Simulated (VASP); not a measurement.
# Cr (Im-3m) in VASP: further runs

Runs on Cr. Level: PBEsol. Tasks: single point, relaxation of cell and atoms.

Program: VASP 6.6.1. These are calculated values, not measurements. Logs are shortened: lines on timing, memory, paths and dates and some standing lists are left out, and cuts for length are marked.

## (1) The cell of the first run

The structure is cubic, space group Im-3m (No. 229). Conventional cell: a = 2.814 Å, b = 2.814 Å, c = 2.814 Å, α = 90.00°, β = 90.00°, γ = 90.00°. Cr (site symmetry m-3m) has 14 Cr at 2.44 to 2.81 Å within 3.2 Å.

## (2) Single point, PBEsol

Input file INCAR:

```
  PREC = Accurate
  ENCUT = 500
  EDIFF = 1E-6
  ISMEAR = 0
  SIGMA = 0.1
  LREAL = F
  LASPH = T
  NELM = 120
  ALGO = Normal
  ISIF = 2
  LWAVE = F
  LCHARG = F
  GGA = PS
  NBANDS = 12
  GGA_COMPAT = F
```

Input file KPOINTS:

```
Automatic mesh
0
Gamma
  20 20 20
```

Input file POSCAR:

```
Cr
1.0
   -1.4071355719      1.4071355719      1.4071355719
    1.4071355719     -1.4071355719      1.4071355719
    1.4071355719      1.4071355719     -1.4071355719
Cr
1
Direct
    0.0000000000      0.0000000000      0.0000000000
```

Potentials or basis: VASP PAW PBE potentials, release 64 (Cr_pv).

Launch:

```
cat potpaw_PBE.64/Cr_pv/POTCAR > POTCAR
mpirun -np 1 vasp_std > vasp.out
```

OUTCAR:

```text
PREC = Accurate
   ENCUT = 500
   EDIFF = 1E-6
   ISMEAR = 0
   LREAL = F
   LASPH = T
   NELM = 120
   ISIF = 2
   GGA = PS

 ion  position               nearest neighbor table
   1  0.000  0.000  0.000-

  LATTYP: Found a body centered cubic cell.
 ALAT       =     2.8142711438

  Lattice vectors:

 A1 = (  -1.4071355719,   1.4071355719,   1.4071355719)
 A2 = (   1.4071355719,  -1.4071355719,   1.4071355719)
 A3 = (   1.4071355719,   1.4071355719,  -1.4071355719)

Analysis of symmetry for initial positions (statically):
=====================================================================
 Subroutine PRICEL returns:
 Original cell was already a primitive cell.

 Routine SETGRP: Setting up the symmetry group for a
 body centered cubic supercell.

 Subroutine GETGRP returns: Found 48 space group operations
 (whereof 48 operations were pure point group operations)
 out of a pool of 48 trial point group operations.

The static configuration has the point symmetry O_h .

Analysis of symmetry for dynamics (positions and initial velocities):
=====================================================================
 Subroutine PRICEL returns:
 Original cell was already a primitive cell.

 Routine SETGRP: Setting up the symmetry group for a
 body centered cubic supercell.

 Subroutine GETGRP returns: Found 48 space group operations
 (whereof 48 operations were pure point group operations)
 out of a pool of 48 trial point group operations.

The dynamic configuration has the point symmetry O_h .

 Subroutine INISYM returns: Found 48 space group operations
 (whereof 48 operations are pure point group operations),
 and found     1 'primitive' translations

----------------------------------------------------------------------------------------

                                     Primitive cell

  volume of cell :      11.1447

  direct lattice vectors                    reciprocal lattice vectors
    -1.407135572  1.407135572  1.407135572     0.000000000  0.355331789  0.355331789
     1.407135572 -1.407135572  1.407135572     0.355331789  0.000000000  0.355331789
     1.407135572  1.407135572 -1.407135572     0.355331789  0.355331789  0.000000000

  length of vectors
     2.437230304  2.437230304  2.437230304     0.502515035  0.502515035  0.502515035

  position of ions in fractional coordinates (direct lattice)
     0.000000000  0.000000000  0.000000000

  ion indices of the primitive-cell ions
   primitive index   ion index
                 1           1

----------------------------------------------------------------------------------------

 KPOINTS: Automatic mesh

Automatic generation of k-mesh.
 Grid dimensions read from file:
 generate k-points for:   20   20   20

 Generating k-lattice:

  Cartesian coordinates                     Fractional coordinates (reciprocal lattice)
     0.000000000  0.017766589  0.017766589     0.050000000  0.000000000  0.000000000
     0.017766589  0.000000000  0.017766589     0.000000000  0.050000000  0.000000000
     0.017766589  0.017766589  0.000000000     0.000000000  0.000000000  0.050000000

  Length of vectors
     0.025125752  0.025125752  0.025125752

  Shift w.r.t. Gamma in fractional coordinates (k-lattice)
     0.000000000  0.000000000  0.000000000

 Subroutine IBZKPT returns following result:
 ===========================================

 Found    256 irreducible k-points:

 Following reciprocal coordinates:
            Coordinates               Weight
  0.000000  0.000000  0.000000      1.000000
  0.050000  0.000000  0.000000     12.000000
  0.100000  0.000000  0.000000     12.000000
  0.150000  0.000000  0.000000     12.000000
  0.200000  0.000000  0.000000     12.000000
  0.250000  0.000000  0.000000     12.000000
[... 16 lines left out ...]
  0.200000  0.100000  0.000000     48.000000
  0.250000  0.100000 -0.000000     48.000000
 [... further k-points ...]
   k-points           NKPTS =    256   k-points in BZ     NKDIM =    256   number of bands    NBANDS=     12
   number of dos      NEDOS =    301   number of ions     NIONS =      1
   total plane-waves  NPLWV =   5832
   dimension x,y,z NGX =    18 NGY =   18 NGZ =   18
   dimension x,y,z NGXF=    36 NGYF=   36 NGZF=   36
   ions per type =               1
   NGX,Y,Z   is equivalent  to a cutoff of  12.28, 12.28, 12.28 a.u.
   NGXF,Y,Z  is equivalent  to a cutoff of  24.56, 24.56, 24.56 a.u.
 SYSTEM =  unknown system
   PREC   = accura    normal or accurate (medium, high low for compatibility)
   ISTART =      0    job   : 0-new  1-cont  2-samecut
   ICHARG =      2    charge: 1-file 2-atom 10-const
   ISPIN  =      1    spin polarized calculation?
   LNONCOLLINEAR =      F non collinear calculations
   LSORBIT =      F    spin-orbit coupling
   LASPH  =      T    aspherical Exc in radial PAW
   ENCUT  =  500.0 eV  36.75 Ry    6.06 a.u.   4.44  4.44  4.44*2*pi/ulx,y,z
   NELM   =    120;   NELMIN=  2; NELMDL= -5     # of ELM steps
   EDIFF  = 0.1E-05   stopping-criterion for ELM
   LREAL  =      F    real-space projection
   EDIFFG = 0.1E-04   stopping-criterion for IOM
   NSW    =      0    number of steps for IOM
   IBRION =     -1    ionic relax: 0-MD 1-quasi-New 2-CG
   NFREE  =      0    steps in history (QN), initial steepest desc. (CG)
   ISIF   =      2    stress and relaxation
   ISYM   =      2    0-nonsym 1-usesym 2-fastsym
   POTIM  = 0.5000    time-step for ionic-motion
   TEBEG  =    0.0;   TEEND  =   0.0 temperature during run
   PSTRESS=    0.0 pullay stress
   NELECT =      12.0000    total number of electrons
   NUPDOWN=      -1.0000    fix difference up-down
   EMIN   =  10.00;   EMAX   =-10.00  energy-range for DOS
   EFERMI =   0.00;   METHOD = LEGACY
   ISMEAR =     0;   SIGMA  =   0.10  broadening in eV -4-tet -1-fermi 0-gaus
   EFERMI_NEDOS =   21; number of points for ismear=-14 and -15
   IALGO  =     38    algorithm
   IMIX   =      4    mixing-type and parameters
     AMIX     =   0.40;   BMIX     =  1.00
     AMIX_MAG =   1.60;   BMIX_MAG =  1.00
  volume/ion in A,a.u.               =      11.14        75.21
  Fermi-wavevector in a.u.,A,eV,Ry     =   1.677951  3.170868 38.307475  2.815520
  Thomas-Fermi vector in A             =   2.762126
   LORBIT       =      0    0 simple, 1 ext, 2 COOP (PROOUT), +10 PAW based schemes
   GGA     = PS    functional components
   LHFCALC =     F    Hartree Fock is set to
   AEXX    =    0.0000 exact exchange contribution
   IVDW    =     0    specifies the selected vdW correction
   LEPSILON=     F    determine dielectric tensor
   LRPA    =     F    only Hartree local field effects (RPA)
 non-spin polarized calculation
 Gauss-broadening in eV      SIGMA  =   0.10
  energy-cutoff  :      500.00
  volume of cell :       11.14
 maximum number of plane-waves:       321
 NGX is ok and might be reduce to    18

 number of electron      12.0000013 magnetization

 Free energy of the ion-electron system (eV)
  ---------------------------------------------------
  ext. energy  EPLUGINS =         0.00000000
  ---------------------------------------------------
  free energy    TOTEN  =       -10.24546696 eV

  energy without entropy =      -10.24221158  energy(sigma->0) =      -10.24383927

 E-fermi :  11.3598     XC(G=0): -14.0454

 val. band max:       11.3557934997   @ k =   0.1000   0.0500   0.0500
 cond. band min:      11.3760147812   @ k =   0.4500   0.1000  -0.0000
 fundamental gap:      0.0202212816
 Fermi energy:        11.3598088474

 k-point     1 :       0.0000    0.0000    0.0000
  band No.  band energies     occupation
      1     -31.1882      2.00000
      2     -31.1882      2.00000
      3     -31.1882      2.00000
      4       3.3307      2.00000
      5      10.3857      2.00000
      6      10.3857      2.00000
      7      10.3857      2.00000
      8      12.5092      0.00000
      9      12.5092      0.00000
     10      18.4514      0.00000
     11      33.9086      0.00000
     12      33.9086      0.00000

 k-point     2 :       0.0500    0.0000    0.0000
  band No.  band energies     occupation
      1     -31.2147      2.00000
      2     -31.1962      2.00000
      3     -31.1883      2.00000
      4       3.4449      2.00000
      5      10.3402      2.00000
      6      10.3786      2.00000
      7      10.4644      2.00000
      8      12.4570      0.00000
      9      12.5122      0.00000
     10      18.4514      0.00000
     11      33.6697      0.00000
     12      33.8861      0.00000

 k-point     3 :       0.1000    0.0000    0.0000
  band No.  band energies     occupation
      1     -31.2919      2.00000
      2     -31.2196      2.00000
      3     -31.1888      2.00000
      4       3.7790      2.00000
      5      10.2102      2.00000
      6      10.3464      2.00000
      7      10.6965      2.00000
      8      12.3290      0.00000
      9      12.5227      0.00000
     10      18.4514      0.00000
     11      32.9711      0.00000
     12      33.7477      0.00000
[... 286 lines left out ...]
 k-point    23 :       0.2000    0.1000    0.0000
  band No.  band energies     occupation
      1     -31.7501      2.00000
      2     -31.3552      2.00000
      3     -31.2252      2.00000
      4       5.9657      2.00000
      5       9.5176      2.00000
      6       9.7897      2.00000
      7      12.0228      0.00000
      8      12.4822      0.00000
      9      12.7769      0.00000
     10      18.4511      0.00000
     11      28.6908      0.00000
     12      30.7558      0.00000

 k-point    24 :       0.2500    0.1000   -0.0000
  band No.  band energies     occupation
      1     -31.8896      2.00000
      2     -31.4129      2.00000
      3     -31.2280      2.00000
      4       6.5681      2.00000
      5       9.2761      2.00000
      6       9.8413      2.00000
      7      12.1259      0.00000
      8      12.8145      0.00000
      9      13.2033      0.00000
     10      18.4510      0.00000
     11      26.8731      0.00000
     12      29.9013      0.00000

 [... further k-points ...]

------------------------ aborting loop because EDIFF is reached ----------------------------------------

  FORCE on cell =-STRESS in cart. coord.  units (eV):
  Direction    XX          YY          ZZ          XY          YZ          ZX
  --------------------------------------------------------------------------------------
  -------------------------------------------------------------------------------------
  Total       -0.0504626     -0.0504626     -0.0504626     -0.0000000      0.0000000      0.0000000
  in kB       -7.2545866     -7.2545866     -7.2545866     -0.0000000      0.0000000      0.0000000
  external PRESSURE =      -7.2545866 kB  Pullay stress =       0.0000000 kB

 VOLUME and BASIS-vectors are now :
 -----------------------------------------------------------------------------
  energy-cutoff  :      500.00
  volume of cell :       11.14
      direct lattice vectors                 reciprocal lattice vectors
    -1.407135572  1.407135572  1.407135572     0.000000000  0.355331789  0.355331789
     1.407135572 -1.407135572  1.407135572     0.355331789  0.000000000  0.355331789
     1.407135572  1.407135572 -1.407135572     0.355331789  0.355331789  0.000000000

 POSITION                                       TOTAL-FORCE (eV/Angst)
 -----------------------------------------------------------------------------------
      0.00000      0.00000      0.00000         0.000000      0.000000      0.000000
 -----------------------------------------------------------------------------------
    total drift:                                0.000000      0.000000      0.000000

  FREE ENERGIE OF THE ION-ELECTRON SYSTEM (eV)
  ---------------------------------------------------
  free  energy   TOTEN  =       -10.2454669559 eV

  energy  without entropy=      -10.2422115803  energy(sigma->0) =      -10.24383927
```

It used 27 s of CPU time on 1 thread of Intel(R) Xeon(R) Processor (Emerald Rapids), on a shared host.

What came out:

* Free energy: -10.2455 eV
* Pressure: -0.7 GPa
* Band gap on the k mesh: zero (bands 6 and 7 overlap by 3.55 eV)

Caveat: the PAW data sets were made with another functional, which shifts forces and pressure a little; the run has no spin polarisation. Spin polarisation is off, so any magnetic state and its effect on volume and gap are missing.

## (3) Single point, PBEsol

This run uses another cell than the first one, of 10.98 Å³/atom.

Input file INCAR:

```
SYSTEM = Cr
PREC = Accurate
ENCUT = 500
EDIFF = 1E-6
ISMEAR = 0
SIGMA = 0.1
LREAL = .False.
LASPH = .True.
NELM = 120
ALGO = Normal
ISIF = 2
LWAVE = .False.
LCHARG = .False.
GGA = PS
NBANDS = 12
GGA_COMPAT = .False.
```

Input file KPOINTS:

```
regular mesh
0
Gamma
  8 8 8
  0 0 0
```

Input file POSCAR:

```
Cr
1.0
   -1.4000000000      1.4000000000      1.4000000000
    1.4000000000     -1.4000000000      1.4000000000
    1.4000000000      1.4000000000     -1.4000000000
Cr
1
Direct
    0.0000000000      0.0000000000      0.0000000000
```

Potentials or basis: VASP PAW PBE potentials, release 64 (Cr_pv).

Launch:

```
cat potpaw_PBE.64/Cr_pv/POTCAR > POTCAR
mpirun -np 1 vasp_std > vasp.out
```

Wall time 6.2 s (1 thread of Intel Xeon 8481C, shared host); peak memory 0.12 GiB.

It converged, with:

- Free energy: -10.2357 eV
- Pressure: 4.7 GPa
- Band gap on the k mesh: zero (bands 6 and 7 overlap by 3.62 eV)

Levels at points of the mesh, in eV from the Fermi level:
```tsv
k point	band 3	band 4	band 5	band 6	band 7	band 8	band 9	band 10
(0.00, 0.00, 0.00)	-42.37	-7.89	-0.83	-0.83	-0.83	1.34	1.34	7.24
(0.50, 0.00, 0.00)	-42.38	-4.55	-2.49	1.36	1.42	1.71	3.22	7.24
(0.50, 0.50, 0.50)	-43.11	-4.51	-4.51	2.80	2.80	2.80	7.24	11.22
```

Caveat: the k points lie up to 0.40 Å⁻¹ apart, too coarse for converged energies and pressures of a metal; an empty level that is flat over the whole mesh can mark a ghost state of the potentials, or a narrow d or f band; the PAW data sets were made with another functional, which shifts forces and pressure a little; the run has no spin polarisation. Spin polarisation is off, so any magnetic state and its effect on volume and gap are missing.

## (4) Relaxation of cell and atoms, PBEsol

This run uses another cell than the first one, of 10.98 Å³/atom.

Input file INCAR:

```
SYSTEM = Cr
PREC     = Accurate       ! precision mode
ENCUT    = 500            ! plane-wave cutoff, eV
EDIFF    = 1E-7           ! SCF threshold, eV
ISMEAR   = 0              ! smearing method
SIGMA    = 0.1            ! smearing width, eV
LREAL    = .False.        ! projectors in reciprocal space
LASPH    = .True.         ! aspherical terms in the spheres
NELM     = 120            ! most SCF steps
ALGO     = Normal         ! electronic algorithm
ISIF     = 3              ! what is computed and relaxed
LWAVE    = .False.        ! write WAVECAR
LCHARG   = .False.        ! write CHGCAR
GGA      = PS             ! functional
IBRION   = 2              ! ionic algorithm
NSW      = 100            ! ionic steps
EDIFFG   = -0.002         ! ionic threshold
GGA_COMPAT= .False.      
NELMIN   = 4
```

Input file KPOINTS:

```
regular mesh
0
Gamma
  20 20 20
  0 0 0
```

POSCAR is that of step 3.

Launch:

```
cat potpaw_PBE.64/Cr_pv/POTCAR > POTCAR
mpirun -np 1 vasp_std > vasp.out
```

It took 28 s on 1 thread of Intel Xeon 8481C, shared host; peak memory 0.15 GiB.

The run converged. Its results:

```
Free energy                           : -10.2453 eV
Relaxed volume                        : 11.12 Å³/atom
Relaxed cell                          : a = 2.435 Å, b = 2.435 Å, c = 2.435 Å, α = 109.47°, β = 109.47°, γ = 109.47°
Space group after relaxing (to 0.1 Å) : Im-3m (No. 229)
Energy gained by relaxing             : 1.6 meV/atom
Ionic steps                           : 3
Pressure after relaxing               : 0.0 GPa
Band gap on the k mesh                : zero (bands 6 and 7 overlap by 3.56 eV)
```

The path:
```
step  energy change (eV)  largest force (eV/Å)  pressure (GPa)  volume (Å³)
   1              0.0000                0.0000            3.73        10.98
   2              0.0041                0.0000           -6.64        11.39
   3             -0.0016                0.0000           -0.02        11.12
```

Final structure:
```
CELL_PARAMETERS angstrom
-1.40595 1.40595 1.40595
1.40595 -1.40595 1.40595
1.40595 1.40595 -1.40595
ATOMIC_POSITIONS crystal
Cr 0.00000 0.00000 0.00000
```

Levels at points of the mesh, in eV from the Fermi level:
| k point | band 2 | band 3 | band 4 | band 5 | band 6 | band 7 | band 8 | band 9 | band 10 |
| --- | --- | --- | --- | --- | --- | --- | --- | --- | --- |
| (0.00, 0.00, 0.00) | -42.54 | -42.54 | -8.04 | -0.98 | -0.98 | -0.98 | 1.15 | 1.15 | 7.09 |
| (0.50, 0.00, 0.00) | -42.87 | -42.55 | -4.67 | -2.62 | 1.17 | 1.19 | 1.52 | 3.00 | 7.09 |
| (0.50, 0.50, 0.50) | -43.26 | -43.26 | -4.61 | -4.61 | 2.59 | 2.59 | 2.59 | 7.09 | 10.90 |

Caveat: the PAW data sets were made with another functional, which shifts forces and pressure a little; the run has no spin polarisation. Spin polarisation is off, so any magnetic state and its effect on volume and gap are missing.

## (5) Overview

| task | cell | k mesh | gap on the mesh (eV) | pressure (GPa) |
| --- | --- | --- | --- | --- |
| single point | a = 2.437 Å, angles 109.5°, 1 atom | 20 × 20 × 20 | none | -0.7 |
| single point | a = 2.425 Å, angles 109.5°, 1 atom | 8 × 8 × 8 | none | 4.7 |
| relaxation of cell and atoms | relaxed from a = 2.425 Å, angles 109.5°, 1 atom | 20 × 20 × 20 | none | 0.0 |

Alike in all rows: level PBEsol; potentials or basis VASP PAW PBE potentials, release 64 (Cr_pv); no spin polarisation; cutoff (eV) 500; smearing gaussian 0.1 eV.

Caveats: some runs use coarse meshes; the PAW data sets were made with another functional, which shifts forces and pressure a little; the run has no spin polarisation; an empty level that is flat over the whole mesh can mark a ghost state of the potentials, or a narrow d or f band (at least some runs).

Total energies depend on the potentials used, so only differences within one code and one set of settings carry meaning.

The gap in the log of VASP goes by the Fermi energy; the results here count the filled bands.